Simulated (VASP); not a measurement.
# SnO2 (P6_3/mmc) in VASP: notebook

The runs below take SnO2 through single point, relaxation of cell and atoms, with PBEsol.

Everything below comes from runs of VASP 6.6.1. Logs are shortened: lines on timing, memory, paths and dates and some standing lists are left out, and cuts for length are marked.

## 1. The cell of the first run

The structure is hexagonal, space group P6_3/mmc (No. 194). Conventional cell: a = 3.192 Å, b = 3.192 Å, c = 11.940 Å, α = 90.00°, β = 90.00°, γ = 120.00°. Sn (site symmetry -3m) has 6 O at 2.10 Å within 2.8 Å. O (site symmetry 3m) has 3 Sn at 2.10 Å and 3 O at 2.73 Å within 2.8 Å.

## 2. Single point, PBEsol

Input file INCAR:

```
PREC = Accurate ; ENCUT = 600
EDIFF = 1E-6 ; ISMEAR = 0
SIGMA = 0.01 ; LREAL = False
LASPH = True ; NELM = 120
ALGO = Normal ; ISIF = 2
LWAVE = False ; LCHARG = False
GGA = PS ; NBANDS = 35
GGA_COMPAT = False
```

Input file KPOINTS:

```
Automatic mesh
0
Gamma
  12 12 2
```

Input file POSCAR:

```
SnO2
1.0
    3.1922294419      0.0000000000      0.0000000000
   -1.5961147210      2.7645517914      0.0000000000
    0.0000000000      0.0000000000     11.9395399103
Sn O
2 4
Direct
    0.0000000000      0.0000000000      0.5000000000
    0.0000000000      0.0000000000      0.0000000000
    0.6666666667      0.3333333333      0.4157637819
    0.6666666667      0.3333333333      0.0842362181
    0.3333333333      0.6666666667      0.5842362181
    0.3333333333      0.6666666667      0.9157637819
```

Potentials or basis: VASP PAW PBE potentials, release 64 (Sn_d, O).

Started as:

```sh
cat potpaw_PBE.64/Sn_d/POTCAR potpaw_PBE.64/O/POTCAR > POTCAR
mpirun -np 1 vasp_std > vasp.out
```

OUTCAR:

```text
PREC = Accurate
   ENCUT = 600
   EDIFF = 1E-6
   ISMEAR = 0
   LREAL = False
   LASPH = True
   NELM = 120
   ISIF = 2
   GGA = PS

 ion  position               nearest neighbor table
   1  0.000  0.000  0.500-   3 2.10   5 2.10   3 2.10   5 2.10   3 2.10   5 2.10
   2  0.000  0.000  0.000-   4 2.10   6 2.10   4 2.10   6 2.10   4 2.10   6 2.10
   3  0.667  0.333  0.416-   1 2.10   1 2.10   1 2.10
   4  0.667  0.333  0.084-   2 2.10   2 2.10   2 2.10
   5  0.333  0.667  0.584-   1 2.10   1 2.10   1 2.10
   6  0.333  0.667  0.916-   2 2.10   2 2.10   2 2.10

  LATTYP: Found a hexagonal cell.
 ALAT       =     3.1922294419
 C/A-ratio  =     3.7401885195

  Lattice vectors:

 A1 = (   3.1922294419,   0.0000000000,   0.0000000000)
 A2 = (  -1.5961147210,   2.7645517914,   0.0000000000)
 A3 = (   0.0000000000,   0.0000000000,  11.9395399103)

Analysis of symmetry for initial positions (statically):
=====================================================================
 Subroutine PRICEL returns:
 Original cell was already a primitive cell.

 Routine SETGRP: Setting up the symmetry group for a
 hexagonal supercell.

 Subroutine GETGRP returns: Found 24 space group operations
 (whereof 12 operations were pure point group operations)
 out of a pool of 24 trial point group operations.

The static configuration has the point symmetry D_3d.
 The point group associated with its full space group is D_6h.

Analysis of symmetry for dynamics (positions and initial velocities):
=====================================================================
 Subroutine PRICEL returns:
 Original cell was already a primitive cell.

 Routine SETGRP: Setting up the symmetry group for a
 hexagonal supercell.

 Subroutine GETGRP returns: Found 24 space group operations
 (whereof 12 operations were pure point group operations)
 out of a pool of 24 trial point group operations.

The dynamic configuration has the point symmetry D_3d.
 The point group associated with its full space group is D_6h.

 Subroutine INISYM returns: Found 24 space group operations
 (whereof 12 operations are pure point group operations),
 and found     1 'primitive' translations

----------------------------------------------------------------------------------------

                                     Primitive cell

  volume of cell :     105.3674

  direct lattice vectors                    reciprocal lattice vectors
[... 97 lines left out ...]
   EDIFFG = 0.1E-04   stopping-criterion for IOM
   NSW    =      0    number of steps for IOM
   IBRION =     -1    ionic relax: 0-MD 1-quasi-New 2-CG
   NFREE  =      0    steps in history (QN), initial steepest desc. (CG)
   ISIF   =      2    stress and relaxation
   ISYM   =      2    0-nonsym 1-usesym 2-fastsym
   POTIM  = 0.5000    time-step for ionic-motion
   TEBEG  =    0.0;   TEEND  =   0.0 temperature during run
   PSTRESS=    0.0 pullay stress
   NELECT =      52.0000    total number of electrons
   NUPDOWN=      -1.0000    fix difference up-down
   EMIN   =  10.00;   EMAX   =-10.00  energy-range for DOS
   EFERMI =   0.00;   METHOD = LEGACY
   ISMEAR =     0;   SIGMA  =   0.01  broadening in eV -4-tet -1-fermi 0-gaus
   EFERMI_NEDOS =   21; number of points for ismear=-14 and -15
   IALGO  =     38    algorithm
   IMIX   =      4    mixing-type and parameters
     AMIX     =   0.40;   BMIX     =  1.00
     AMIX_MAG =   1.60;   BMIX_MAG =  1.00
  volume/ion in A,a.u.               =      17.56       118.51
  Fermi-wavevector in a.u.,A,eV,Ry     =   1.293721  2.444777 22.772245  1.673713
  Thomas-Fermi vector in A             =   2.425348
   LORBIT       =      0    0 simple, 1 ext, 2 COOP (PROOUT), +10 PAW based schemes
   GGA     = PS    functional components
   LHFCALC =     F    Hartree Fock is set to
   AEXX    =    0.0000 exact exchange contribution
   IVDW    =     0    specifies the selected vdW correction
   LEPSILON=     F    determine dielectric tensor
   LRPA    =     F    only Hartree local field effects (RPA)
 non-spin polarized calculation
 Gauss-broadening in eV      SIGMA  =   0.01
  energy-cutoff  :      600.00
  volume of cell :      105.37
 maximum number of plane-waves:      3551
 NGX is ok and might be reduce to    28

 number of electron      52.0000008 magnetization

 Free energy of the ion-electron system (eV)
  ---------------------------------------------------
  ext. energy  EPLUGINS =         0.00000000
  ---------------------------------------------------
  free energy    TOTEN  =       -38.57151012 eV

  energy without entropy =      -38.57151012  energy(sigma->0) =      -38.57151012

 E-fermi :   1.1068     XC(G=0):  -8.7185

 val. band max:        1.0574533411   @ k =   0.2500   0.2500   0.0000
 cond. band min:       3.5855839526   @ k =   0.0000   0.0000   0.0000
 fundamental gap:      2.5281306114
 Fermi energy:         1.1067976733

 k-point     1 :       0.0000    0.0000    0.0000
  band No.  band energies     occupation
      1     -18.7840      2.00000
      2     -18.7838      2.00000
      3     -18.5053      2.00000
      4     -18.5053      2.00000
      5     -18.5052      2.00000
      6     -18.5052      2.00000
[... 901 lines left out ...]
     34      12.2466      0.00000
     35      13.5256      0.00000

 [... further k-points ...]

------------------------ aborting loop because EDIFF is reached ----------------------------------------

  FORCE on cell =-STRESS in cart. coord.  units (eV):
  Direction    XX          YY          ZZ          XY          YZ          ZX
  --------------------------------------------------------------------------------------
  -------------------------------------------------------------------------------------
  Total        0.3373197      0.3373197      0.0793195     -0.0000000      0.0000000      0.0000000
  in kB        5.1291558      5.1291558      1.2061029     -0.0000000      0.0000000      0.0000000
  external PRESSURE =       3.8214715 kB  Pullay stress =       0.0000000 kB

 VOLUME and BASIS-vectors are now :
 -----------------------------------------------------------------------------
  energy-cutoff  :      600.00
  volume of cell :      105.37
      direct lattice vectors                 reciprocal lattice vectors
     3.192229442  0.000000000  0.000000000     0.313260691  0.180861144  0.000000000
    -1.596114721  2.764551791  0.000000000     0.000000000  0.361722288  0.000000000
     0.000000000  0.000000000 11.939539910     0.000000000  0.000000000  0.083755321

 POSITION                                       TOTAL-FORCE (eV/Angst)
 -----------------------------------------------------------------------------------
      0.00000      0.00000      5.96977         0.000000     -0.000000      0.000000
      0.00000      0.00000      0.00000         0.000000     -0.000000      0.000000
      1.59611      0.92152      4.96403        -0.000000      0.000000     -0.049219
      1.59611      0.92152      1.00574         0.000000      0.000000      0.049219
     -0.00000      1.84303      6.97551        -0.000000     -0.000000      0.049219
     -0.00000      1.84303     10.93380         0.000000     -0.000000     -0.049219
 -----------------------------------------------------------------------------------
    total drift:                                0.000000      0.000000      0.000000

  FREE ENERGIE OF THE ION-ELECTRON SYSTEM (eV)
  ---------------------------------------------------
  free  energy   TOTEN  =       -38.5715101233 eV

  energy  without entropy=      -38.5715101233  energy(sigma->0) =      -38.57151012
```

It took 3 min on 1 thread of Oxide Virtual Turin-like, shared host; peak memory 0.29 GiB.

What came out:

```yaml
Free_energy: -38.5715 eV
Pressure: 0.4 GPa
Largest_force: 0.049 eV/Å
Band_gap_on_the_k_mesh: 2.53 eV (least direct gap 3.07 eV)
```

Forces in eV/Å, atoms in the order of the input:
```
Sn   0.000  0.000  0.000
Sn   0.000  0.000  0.000
O    0.000  0.000 -0.049
O    0.000  0.000  0.049
O    0.000  0.000  0.049
O    0.000  0.000 -0.049
```

Stress tensor (GPa, compression positive):
```
0.51 0.00 0.00
0.00 0.51 0.00
0.00 0.00 0.12
```

Caveat: the PAW data sets were made with another functional, which shifts forces and pressure a little; spin-orbit coupling is left out, which moves the levels of the heavy elements.

[end of part 1 of 2]
